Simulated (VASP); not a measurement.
A run of VASP 6.6.1:

INCAR

```
SYSTEM = In3SbTe2
  PREC = Accurate
  ENCUT = 500
  EDIFF = 1E-6
  ISMEAR = 0
  SIGMA = 0.05
  LREAL = .FALSE.
  LASPH = .TRUE.
  NELM = 120
  ALGO = Normal
  ISIF = 2
  LWAVE = .FALSE.
  LCHARG = .FALSE.
  GGA = PS
  NBANDS = 37
  GGA_COMPAT = .FALSE.
```

KPOINTS

```
regular mesh
0
G
  6 6 6
  0 0 0
```

The input POSCAR:

```
In3SbTe2
1.0
    4.4737500000      0.0000000000      0.0000000000
    0.0000000000      6.2520420000      0.0000000000
   -2.2368750000     -3.1260210000      6.5127920000
In Sb Te
3 1 2
Direct
    0.0000000000      0.0000000000      0.0000000000
    0.6609620000      0.6609620000      0.3219240000
    0.3390380000      0.3390380000      0.6780760000
    0.0000000000      0.5000000000      0.0000000000
    0.6712700000      0.1712700000      0.3425400000
    0.3287300000      0.8287300000      0.6574600000
```

Potentials or basis: VASP PAW PBE potentials, release 64 (In_d, Sb, Te).

The run is started by

```sh
$ cat potpaw_PBE.64/In_d/POTCAR potpaw_PBE.64/Sb/POTCAR potpaw_PBE.64/Te/POTCAR > POTCAR
$ mpirun -np 1 vasp_std > vasp.out
```

Hardware: 1 thread of Oxide Virtual Turin-like Processor, on a shared host.

Q: How long does it take, and how much memory?

A: Wall time 3.5 min on 1 thread of Oxide Virtual Turin-like Processor, on a shared host, peak memory 0.44 GiB. Counts: scf iterations 13, k points 46.
